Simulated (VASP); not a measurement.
Here is a VASP 6.6.1 calculation.

File INCAR:

```
PREC     = Accurate       # precision mode
ENCUT    = 520            # plane-wave cutoff, eV
EDIFF    = 1E-7           # SCF threshold, eV
ISMEAR   = -1             # smearing method
SIGMA    = 0.02           # smearing width, eV
LREAL    = F              # projectors in reciprocal space
LASPH    = T              # aspherical terms in the spheres
NELM     = 60             # most SCF steps
ALGO     = Normal         # electronic algorithm
ISIF     = 2              # what is computed and relaxed
LWAVE    = F              # write WAVECAR
LCHARG   = T              # write CHGCAR
LDIPOL   = T            
IDIPOL   = 3            
DIPOL    = 0.5 0.5 0.308
GGA      = CA             # functional
LELF     = T              # ELF
LVHAR    = T            
LVACPOTAV= T            
NBANDS   = 20             # bands
```

Contents of KPOINTS:

```
regular mesh
0
Gamma
  12 12 1
```

The input POSCAR:

```
ZnIF
1.0
    3.5224268146      0.0000000000      0.0000000000
   -1.7612134073      3.0505111044      0.0000000000
    0.0000000000      0.0000000000     29.2390839184
Zn F I
1 1 1
Direct
    0.3333333333      0.6666666667      0.3181082360
    0.6666666667      0.3333333333      0.3506782247
    0.6666666667      0.3333333333      0.2546350827
```

Potentials or basis: VASP PAW LDA potentials, release 64 (Zn, F, I).

Run with:

```console
$ cat potpaw_LDA.64/Zn/POTCAR potpaw_LDA.64/F/POTCAR potpaw_LDA.64/I/POTCAR > POTCAR
$ mpirun -np 1 vasp_std > vasp.out
```

(1) Estimate the largest force.

(2) What does it give for the band gap on the k mesh?

Answers

(1) 0.027 eV/Å.

(2) zero (filled and empty bands touch).

Caveat: spin-orbit coupling is left out, which moves the levels of the heavy elements.

Cost: the LDA single point behind this (3 atoms in its input) took 6.5 min of wall time on one MPI rank of virtual AMD Turin. The host was shared, so the time is rough.
